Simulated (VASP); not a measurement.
# VMoN2 (P-3m1) in VASP: single point with PBE

Aim: the single point of VMoN2 with PBE.

Program: VASP 6.6.1. These are calculated values, not measurements. Logs are shortened: lines on timing, memory, paths and dates and some standing lists are left out, and cuts for length are marked.

## 1. The cell of the first run

The structure is trigonal, space group P-3m1 (No. 164). Conventional cell: a = 2.819 Å, b = 2.819 Å, c = 5.462 Å, α = 90.00°, β = 90.00°, γ = 120.00°. Within 2.9 Å of V (site symmetry -3m) lie 6 N at 2.07 Å and 2 Mo at 2.73 Å and 6 V at 2.82 Å. Within 2.9 Å of Mo (site symmetry -3m) lie 6 N at 2.18 Å and 2 V at 2.73 Å and 6 Mo at 2.82 Å. N (site symmetry 3m) has 3 V at 2.07 Å and 3 Mo at 2.18 Å within 2.7 Å.

## 2. Single point, PBE, collinear spin, ferromagnetic start

Contents of INCAR:

```
SYSTEM = VMoN2
PREC = Accurate
ENCUT = 600
EDIFF = 1E-6
ISMEAR = 0
SIGMA = 0.15
LREAL = .FALSE.
LASPH = .TRUE.
NELM = 200
ALGO = Normal
ISIF = 2
LWAVE = .FALSE.
LCHARG = .TRUE.
ISPIN = 2
MAGMOM = 2 1 0 0
LORBIT = 11
LMAXMIX = 4
GGA = PE
LELF = .TRUE.
LVHAR = .TRUE.
NBANDS = 30
GGA_COMPAT = .FALSE.
```

Contents of KPOINTS:

```
Automatic mesh
0
G
  5 5 3
  0 0 0
```

Contents of POSCAR:

```
VMoN2
1.0
    2.8190021735      0.0000000026      0.0000000000
   -1.4095010890      2.4413274943      0.0000000000
    0.0000000000      0.0000000000      5.4616267390
V Mo N
1 1 2
Direct
    0.0000000000      0.0000000000      0.0000000000
    0.0000000000      0.0000000000      0.5000000000
    0.6666666667      0.3333333333      0.7647285174
    0.3333333333      0.6666666667      0.2352714826
```

Potentials or basis: VASP PAW PBE potentials, release 64 (V_sv, Mo_sv, N).

Run with:

```sh
> cat potpaw_PBE.64/V_sv/POTCAR potpaw_PBE.64/Mo_sv/POTCAR potpaw_PBE.64/N/POTCAR > POTCAR
> mpirun -np 1 vasp_std > vasp.out
```

OUTCAR:

```text
SYSTEM = VMoN2
   PREC = Accurate
   ENCUT = 600
   EDIFF = 1E-6
   ISMEAR = 0
   LREAL = .FALSE.
   LASPH = .TRUE.
   NELM = 200
   ISIF = 2
   ISPIN = 2
   LORBIT = 11
   GGA = PE

 ion  position               nearest neighbor table
   1  0.000  0.000  0.000-   3 2.07   4 2.07   3 2.07   4 2.07   3 2.07   4 2.07   2 2.73   2 2.73

   2  0.000  0.000  0.500-   3 2.18   4 2.18   3 2.18   4 2.18   3 2.18   4 2.18   1 2.73   1 2.73

   3  0.667  0.333  0.765-   1 2.07   1 2.07   1 2.07   2 2.18   2 2.18   2 2.18
   4  0.333  0.667  0.235-   1 2.07   1 2.07   1 2.07   2 2.18   2 2.18   2 2.18

  LATTYP: Found a hexagonal cell.
 ALAT       =     2.8190021735
 C/A-ratio  =     1.9374326101

  Lattice vectors:

 A1 = (   2.8190021735,   0.0000000026,   0.0000000000)
 A2 = (  -1.4095010890,   2.4413274943,   0.0000000000)
 A3 = (   0.0000000000,   0.0000000000,   5.4616267390)

Analysis of symmetry for initial positions (statically):
=====================================================================
 Subroutine PRICEL returns:
 Original cell was already a primitive cell.

 Routine SETGRP: Setting up the symmetry group for a
 hexagonal supercell.

 Subroutine GETGRP returns: Found 12 space group operations
 (whereof 12 operations were pure point group operations)
 out of a pool of 24 trial point group operations.

The static configuration has the point symmetry D_3d.

Analysis of symmetry for dynamics (positions and initial velocities):
=====================================================================
 Subroutine PRICEL returns:
 Original cell was already a primitive cell.

 Routine SETGRP: Setting up the symmetry group for a
 hexagonal supercell.

 Subroutine GETGRP returns: Found 12 space group operations
 (whereof 12 operations were pure point group operations)
 out of a pool of 24 trial point group operations.

The dynamic configuration has the point symmetry D_3d.

Analysis of structural, dynamic, and magnetic symmetry:
=====================================================================
 Subroutine PRICEL returns:
 Original cell was already a primitive cell.

 Routine SETGRP: Setting up the symmetry group for a
 hexagonal supercell.

 Subroutine GETGRP returns: Found 12 space group operations
 (whereof 12 operations were pure point group operations)
 out of a pool of 24 trial point group operations.

The overall configuration has the point symmetry D_3d.

[... 115 lines left out ...]
   LHFCALC =     F    Hartree Fock is set to
   AEXX    =    0.0000 exact exchange contribution
   IVDW    =     0    specifies the selected vdW correction
   LEPSILON=     F    determine dielectric tensor
   LRPA    =     F    only Hartree local field effects (RPA)
 spin polarized calculation
 Gauss-broadening in eV      SIGMA  =   0.15
  energy-cutoff  :      600.00
  volume of cell :       37.59
 maximum number of plane-waves:      1276
 NGX is ok and might be reduce to    24

 number of electron      37.0000002 magnetization       0.3152055

 number of electron      37.0000001 magnetization      -0.0025102

 Free energy of the ion-electron system (eV)
  ---------------------------------------------------
  ext. energy  EPLUGINS =         0.00000000
  ---------------------------------------------------
  free energy    TOTEN  =       -39.70583259 eV

  energy without entropy =      -39.68521737  energy(sigma->0) =      -39.69552498

 E-fermi :  12.4091     XC(G=0): -13.6881

 val. band max:       12.3781569280   @ k =   0.0000   0.0000   0.3333
 cond. band min:      12.5260646228   @ k =   0.2000  -0.0000   0.3333
 fundamental gap:      0.1479076947
 Fermi energy:        12.4090508803

 spin component 1

 k-point     1 :       0.0000    0.0000    0.0000
  band No.  band energies     occupation
      1     -52.6473      1.00000
      2     -49.5890      1.00000
      3     -26.6632      1.00000
      4     -26.2514      1.00000
      5     -26.2514      1.00000
      6     -23.8753      1.00000
[... 385 lines left out ...]
     29      25.0558      0.00000
     30      25.5554      0.00000
 Fermi energy:        12.4090508803

 spin component 2

 k-point     1 :       0.0000    0.0000    0.0000
  band No.  band energies     occupation
      1     -52.6500      1.00000
      2     -49.5888      1.00000
      3     -26.6650      1.00000
      4     -26.2544      1.00000
      5     -26.2544      1.00000
      6     -23.8752      1.00000
[... 385 lines left out ...]
     29      25.0552      0.00000
     30      25.5539      0.00000

------------------------ aborting loop because EDIFF is reached ----------------------------------------

  FORCE on cell =-STRESS in cart. coord.  units (eV):
  Direction    XX          YY          ZZ          XY          YZ          ZX
  --------------------------------------------------------------------------------------
  -------------------------------------------------------------------------------------
  Total       -0.0392832     -0.0392832      0.1143777     -0.0000000     -0.0000000      0.0000000
  in kB       -1.6744576     -1.6744576      4.8753782     -0.0000000     -0.0000000      0.0000000
  external PRESSURE =       0.5088210 kB  Pullay stress =       0.0000000 kB

 VOLUME and BASIS-vectors are now :
 -----------------------------------------------------------------------------
  energy-cutoff  :      600.00
  volume of cell :       37.59
      direct lattice vectors                 reciprocal lattice vectors
     2.819002173  0.000000003  0.000000000     0.354735448  0.204806607  0.000000000
    -1.409501089  2.441327494  0.000000000    -0.000000000  0.409613213  0.000000000
     0.000000000  0.000000000  5.461626739     0.000000000  0.000000000  0.183095632

 POSITION                                       TOTAL-FORCE (eV/Angst)
 -----------------------------------------------------------------------------------
      0.00000      0.00000      0.00000        -0.000000     -0.000000      0.000000
      0.00000      0.00000      2.73081        -0.000000     -0.000000      0.000000
      1.40950      0.81378      4.17666        -0.000000     -0.000000     -0.073576
     -0.00000      1.62755      1.28497         0.000000      0.000000      0.073576
 -----------------------------------------------------------------------------------
    total drift:                                0.000000     -0.000000      0.000000

  FREE ENERGIE OF THE ION-ELECTRON SYSTEM (eV)
  ---------------------------------------------------
  free  energy   TOTEN  =       -39.7058325856 eV

  energy  without entropy=      -39.6852173743  energy(sigma->0) =      -39.69552498

 total charge

# of ion       s       p       d       tot
------------------------------------------
    1        2.250   6.288   3.165  11.703
    2        2.292   6.239   4.034  12.565
    3        1.242   2.466   0.000   3.708
    4        1.242   2.466   0.000   3.708
--------------------------------------------------
tot          7.026  17.459   7.198  31.683

 magnetization (x)

# of ion       s       p       d       tot
------------------------------------------
    1       -0.000  -0.000  -0.002  -0.002
    2        0.000   0.000   0.000   0.000
    3        0.000   0.000   0.000   0.000
    4        0.000   0.000   0.000   0.000
--------------------------------------------------
tot          0.000   0.000  -0.002  -0.002
```

OSZICAR:

```text
N       E                     dE             d eps       ncg     rms          rms(c)
DAV:   1     0.433248992304E+03    0.43325E+03   -0.22073E+04  1440   0.151E+03
DAV:   2    -0.247740394214E+02   -0.45802E+03   -0.43661E+03  1554   0.469E+02
DAV:   3    -0.468642592065E+02   -0.22090E+02   -0.21674E+02  1620   0.112E+02
DAV:   4    -0.471119632617E+02   -0.24770E+00   -0.24739E+00  1560   0.121E+01
DAV:   5    -0.471135738841E+02   -0.16106E-02   -0.16106E-02  1626   0.104E+00    0.431E+01
DAV:   6    -0.429093850439E+02    0.42042E+01   -0.43333E+01  1730   0.518E+01    0.195E+01
DAV:   7    -0.443223766855E+02   -0.14130E+01   -0.86334E+01  1702   0.574E+01    0.215E+01
DAV:   8    -0.401585205514E+02    0.41639E+01   -0.13583E+01  1746   0.188E+01    0.112E+01
DAV:   9    -0.397248729056E+02    0.43365E+00   -0.21166E+00  1600   0.969E+00    0.210E+00
DAV:  10    -0.397053329182E+02    0.19540E-01   -0.20069E-01  1554   0.266E+00    0.950E-01
DAV:  11    -0.397066143274E+02   -0.12814E-02   -0.71401E-03  1650   0.538E-01    0.515E-01
DAV:  12    -0.397058318302E+02    0.78250E-03   -0.27492E-03  1590   0.275E-01    0.220E-01
DAV:  13    -0.397058238619E+02    0.79683E-05   -0.45640E-04  1668   0.118E-01    0.623E-02
DAV:  14    -0.397058316420E+02   -0.77801E-05   -0.28230E-05  1584   0.413E-02    0.125E-02
DAV:  15    -0.397058325856E+02   -0.94359E-06   -0.49392E-06  1478   0.137E-02
   1 F= -.39705833E+02 E0= -.39695525E+02  d E =-.206152E-01  mag=    -0.0019
```

Run time: 81 s. Hardware: 1 thread of Intel Xeon 8481C, shared host; peak memory 0.2 GiB.

Results:

```
Free energy                                           : -39.7058 eV
Pressure                                              : 0.1 GPa
Largest force                                         : 0.074 eV/Å
Net moment                                            : 0.00 μB per cell
Valence electrons inside the program's atomic spheres : V 11.70; Mo 12.56; N 3.71
```

Forces in eV/Å, atoms in the order of the input:
```
V    0.000  0.000  0.000
Mo   0.000  0.000  0.000
N    0.000  0.000 -0.074
N    0.000  0.000  0.074
```

Stress tensor (GPa, compression positive):
```
-0.17  0.00  0.00
 0.00 -0.17  0.00
 0.00  0.00  0.49
```

Caveat: the k points lie up to 0.51 Å⁻¹ apart; the moments typed at the start vanished in this run.
